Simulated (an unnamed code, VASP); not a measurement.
ZrAl3B3N: VASP beside the unnamed code

```xyz
8
Lattice="3.3547 -0.0347 0.0290 0.8647 5.4256 0.1150 0.7493 2.2120 5.3720" Properties=species:S:1:pos:R:3 pbc="T T T"
Zr    2.3968    0.9610    1.6189
Al    1.4303    4.9339    4.8564
Al    1.4506    4.0064    2.2321
Al    3.2367    2.4963    4.1632
B     3.0556    4.5815    3.3680
B     1.7327    4.9644    0.2540
B     2.8000    6.2272    4.1099
N     0.7978    2.3095    1.3912
```

Change from the starting cell: cell x1, atoms moved at random (sigma 0.05 Å) and cell strained at random (1.5 %), then relaxed without symmetry.

Alike in both runs: task relaxation of cell and atoms; functional PBE; k mesh 6 × 4 × 4; occupations gaussian, width 0.2 eV; no spin polarisation.

|  | VASP | unnamed code |
| --- | --- | --- |
| version | VASP 6.6.1 | unnamed code |
| potentials or method | VASP PAW PBE potentials, release 64 (Zr_sv, Al, B, N) | scalar-relativistic, plane waves, PAW |
| plane-wave cutoff (eV) | 600 | 420 |
| valence electrons in the cell | 35 | 35 |

The unnamed code gave:

```
gap on the k mesh at the Fermi level, each at its own relaxed structure (eV)  : none
relaxed volume (Å³/atom)                                                      : 12.12
relaxed length of the cell vector where the two differ most in proportion (Å) : 5.759
```

Task: Which values does VASP return?

Result: gap on the k mesh at the Fermi level, each at its own relaxed structure (eV): none; relaxed volume (Å³/atom): 12.12; relaxed length of the cell vector where the two differ most in proportion (Å): 5.756.

A gap of «none» marks a metal or a gap that the smearing closes.

Time and hardware:

- unnamed code: 226 s of wall time on 1 thread of an Intel Xeon at 2.5 GHz (Skylake/Cascade Lake), started by `dft run input.yaml --threads 1 --pin off --max-ram 2560MiB --backend cpu --events-out ev --progress --plain --runs-dir out`.

Each time is that of a single run on a host shared with other jobs, which can slow it. The unnamed code's time covers its whole relaxation, of 9 steps. The unnamed code was a development build. These times show the scale of the cost.
